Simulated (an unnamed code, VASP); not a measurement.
**PtS2: VASP beside the unnamed code**

File INCAR:

```
ALGO = Normal
EDIFF = 1E-6
ENCUT = 520
GGA = PS
ISIF = 2
ISMEAR = 0
LASPH = T
LCHARG = T
LELF = T
LREAL = F
LVHAR = T
LWAVE = F
NBANDS = 18
NELM = 60
PREC = Accurate
SIGMA = 0.05
```

Contents of KPOINTS:

```
k-points
0
Gamma
  12 12 8
```

Contents of POSCAR:

```
PtS2
1.0
    3.5431994758      0.0000000000      0.0000000000
   -1.7715997379      3.0685007567      0.0000000000
    0.0000000000      0.0000000000      5.0388000000
Pt S
1 2
Direct
    0.0000000000      0.0000000000      0.0000000000
    0.4277695974      0.7357988101      0.1904620148
    0.6666666667      0.3333333333      0.7500000000
```

Input for the unnamed code:

```yaml
crystal:
  lattice:
    - [3.5431994758, 0.0, 0.0]
    - [-1.7715997379, 3.0685007567, 0.0]
    - [0.0, 0.0, 5.0388]
  atoms:
    - { symbol: Pt, position: [0.0, 0.0, 0.0] }
    - { symbol: S, position: [0.4277695974, 0.7357988101, 0.1904620148] }
    - { symbol: S, position: [0.6666666667, 0.3333333333, 0.75] }
basis:
  ecutwfc: 420
kpoints:
  mp_grid: { grid: [12, 12, 8] }
hamiltonian:
  xc: pbesol
scf:
  occupations: { method: gaussian, width: 0.05 }
output:
  forces: true
  stress: true
  eigenvalues: true
```

Alike in both runs: task single point; functional PBEsol; k mesh 12 × 12 × 8; occupations gaussian, width 0.05 eV; no spin polarisation.

|  | VASP | unnamed code |
| --- | --- | --- |
| version | VASP 6.6.1 | unnamed code |
| potentials or method | VASP PAW PBE potentials, release 64 (Pt, S) | scalar-relativistic, plane waves, PAW |
| plane-wave cutoff (eV) | 520 | 420 |
| valence electrons in the cell | 22 | 30 |

|  | VASP | unnamed code | unnamed code less VASP |
| --- | --- | --- | --- |
| gap on the k mesh at the Fermi level (eV) | 0.36 | 0.35 | -0.009 |
| least direct gap on the mesh (eV) | 0.61 | 0.61 | -0.005 |
| pressure (GPa) | 17.3 | 17.5 | +0.22 |
| traceless stress, the component that is largest in VASP (GPa) | -16.36 | -16.31 | +0.051 |
| rms of the force components (eV/Å) | 3.757 | 3.731 | -0.0264 |

VASP's potentials were made for PBE, not for PBEsol. Atom by atom the forces differ by 0.031 eV/Å (rms over components). VASP's potentials hold 22 valence electrons a cell and the unnamed code's 30, so a difference there can come from the potentials and not from the codes.

Neither program's run includes spin-orbit coupling.

Cost of the runs:

|  | VASP | unnamed code |
| --- | --- | --- |
| wall time | not given | 62 s |
| run on | 1 core | 1 thread |
| processor | virtual AMD Turin | Arm Neoverse V1 |
| launch command | `mpirun -np 1 vasp_std > vasp.out` | `dft run input.yaml --threads 1 --pin off --max-ram 2560MiB --backend cpu --events-out ev --progress --plain --runs-dir out` |

Each run was timed once on a shared host, so it is rough. A time includes anything else that the run computed. The unnamed code was a development build. These times show the scale of the cost.
